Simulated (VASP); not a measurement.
A run of VASP 6.6.1 is set up as follows.

Contents of INCAR:

```
SYSTEM = MgB2
ALGO = Normal
EDIFF = 1E-8
ENCUT = 520
GGA_COMPAT = .False.
ISIF = 2
ISMEAR = -1
LASPH = .True.
LCHARG = .False.
LEFG = .True.
LREAL = .False.
LWAVE = .False.
NBANDS = 11
NELM = 120
PREC = Accurate
SIGMA = 0.05
```

The input KPOINTS:

```
k-points
0
Gamma
  12 12 9
  0 0 0
```

File POSCAR:

```
MgB2
1.0
    3.0850007055      0.0000000000      0.0000000000
   -1.5425003528      2.6716889817      0.0000000000
    0.0000000000      0.0000000000      3.4877700000
Mg B
1 2
Direct
    0.0000000000      0.0000000000      0.0000000000
    0.3333333333      0.6666666667      0.5000000000
    0.6666666667      0.3333333333      0.5000000000
```

Potentials or basis: VASP PAW LDA potentials, release 64 (Mg, B).

Launch:

```bash
$ cat potpaw_LDA.64/Mg/POTCAR potpaw_LDA.64/B/POTCAR > POTCAR
$ mpirun -np 1 vasp_std > vasp.out
```

(1) What does it give for the band gap on the k mesh?

(2) Estimate the pressure.

Answers

(1) zero (bands 4 and 5 overlap by 3.79 eV).

(2) -7.2 GPa.

Caveat: the cell differs from its parent crystal (zz strain of -1 %); the cell stands under tension; without QUAD_EFG the Cq values of the log hold for a quadrupole moment of 1 mb, not for the nuclei.

Cost: the VASP run behind this (3 atoms in its input) needed 19 s (wall time) on one MPI rank of Intel Xeon 8481C. The host was shared, so the time is rough.
